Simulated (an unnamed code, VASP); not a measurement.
Two plane-wave programs on Ni

Contents of POSCAR:

```
Ni
1.0
    3.5251000000      1.7625500000      1.7625500000
    1.7625500000      3.5251000000      1.7625500000
    1.7625500000      1.7625500000      3.5251000000
Ni
2
Direct
    0.0000000000      0.0000000000      0.0000000000
    0.5000000000      0.5000000000      0.5000000000
```

The input INCAR.step1:

```
SYSTEM = Ni
  PREC = Accurate
  ENCUT = 520
  ISMEAR = -1
  SIGMA = 0.1
  LREAL = .FALSE.
  LASPH = .TRUE.
  NELM = 150
  ISPIN = 2
  MAGMOM = 1.3 -1.3
  LMAXMIX = 4
  NBANDS = 21
  GGA = PE
  ALGO = Normal
  EDIFF = 1E-4
  LWAVE = .TRUE.
  LCHARG = .FALSE.
```

INCAR.step2

```
SYSTEM = Ni
  PREC = Accurate
  ENCUT = 520
  EDIFF = 1E-6
  ISMEAR = -1
  SIGMA = 0.1
  LREAL = .FALSE.
  LASPH = .TRUE.
  NELM = 150
  ALGO = Normal
  ISIF = 2
  LWAVE = .FALSE.
  LCHARG = .FALSE.
  ISPIN = 2
  MAGMOM = 1.3 -1.3
  LORBIT = 11
  LMAXMIX = 4
  METAGGA = R2SCAN
  LMIXTAU = .TRUE.
  NBANDS = 21
  ISTART = 1
```

File KPOINTS:

```
regular mesh
0
G
  11 11 11
  0 0 0
```

Input for the unnamed code:

```yaml
crystal:
  lattice:
    - [3.5251, 1.76255, 1.76255]
    - [1.76255, 3.5251, 1.76255]
    - [1.76255, 1.76255, 3.5251]
  atoms:
    - { symbol: Ni, position: [0.0, 0.0, 0.0], spin: 1.3 }
    - { symbol: Ni, position: [0.5, 0.5, 0.5], spin: -1.3 }
magnetization:
  spin_polarized: true
hamiltonian:
  xc: r2scan
  pseudopotentials: { kind: paw }
basis:
  ecutwfc: 500
kpoints:
  mp_grid: { grid: [11, 11, 11] }
scf:
  occupations: { method: fermi_dirac, width: 0.1 }
  lower_state_search: "off"
output:
  forces: true
  stress: true
```

Change from the starting cell: moments +- scaled by 0.65, plain SCF.

Alike in both runs: task single point; functional r2SCAN; k mesh 11 × 11 × 11; occupations fermi-dirac, width 0.1 eV; collinear spin.

|  | VASP | unnamed code |
| --- | --- | --- |
| version | VASP 6.6.1 | unnamed code |
| potentials or method | VASP PAW PBE potentials, release 64 (Ni) | PAW, plane waves, scalar-relativistic |
| plane-wave cutoff (eV) | 520 | 500 |
| valence electrons in the cell | 20 | 36 |

The unnamed code gave:

```
pressure (GPa)                                                : -8.5
traceless stress, the component that is largest in VASP (GPa) : 0.97
net moment per atom (μB)                                      : 0.00
size of the moment on the site where the two differ most (μB) : 0.52
```

Task: Estimate VASP's values.

Result: Pressure (GPa): -9.5; traceless stress, the component that is largest in VASP (GPa): -0.10; net moment per atom (μB): 0.00; size of the moment on the site where the two differ most (μB): 0.00.

VASP's potentials were made for PBE, not for r2SCAN. Site moments also hang on the region over which each program counts them. VASP's potentials hold 20 valence electrons a cell and the unnamed code's 36, so a difference there can come from the potentials and not from the codes. The unnamed code's warnings: stability check not made.
